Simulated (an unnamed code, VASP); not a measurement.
# VSi2 in VASP and in the unnamed code

```xyz
6
Lattice="1.6833 -6.3961 0.0000 1.6833 6.3961 0.0000 0.0000 0.0000 3.5482" Properties=species:S:1:pos:R:3 pbc="T T T"
V     1.6833   -5.0438    2.6611
V     1.6833    5.0438    0.8870
Si    1.6833   -0.7997    2.6611
Si    1.6833    0.7997    0.8870
Si    1.6833    3.2420    2.6611
Si    1.6833   -3.2420    0.8870
```

Alike in both runs: functional PBEsol; k mesh 12 × 12 × 10; occupations gaussian, width 0.1 eV; no spin polarisation.

The unnamed code relaxed the structure, and its values are those at the end. VASP's run is a single point on that final structure, the one shown.

|  | VASP | unnamed code |
| --- | --- | --- |
| version | VASP 6.6.1 | unnamed code |
| potentials or method | VASP PAW PBE potentials, release 64 (V_sv, Si) | scalar-relativistic, plane waves, PAW |
| plane-wave cutoff (eV) | 520 | 420 |
| valence electrons in the cell | 42 | 42 |

```tsv
	VASP	unnamed code	unnamed code less VASP
gap on the k mesh at the Fermi level (eV)	none	none	-
pressure (GPa)	0.2	0.0	-0.23
```

VASP's potentials were made for PBE, not for PBEsol. A gap of «none» marks a metal or a gap that the smearing closes. The functional is the same, so the differences come from potentials, cutoffs and numerics.

Cost of the runs:

- unnamed code: 41 s of wall time on 1 thread of an AMD EPYC 9R45 (Zen 5), started by `dft run input.yaml --threads 1 --pin off --max-ram 2560MiB --backend cpu --events-out ev --progress --plain --runs-dir out`.

Each run was timed once on a host shared with other jobs, which can slow it. The unnamed code's time covers its whole relaxation, of 4 steps. The unnamed code was a development build.
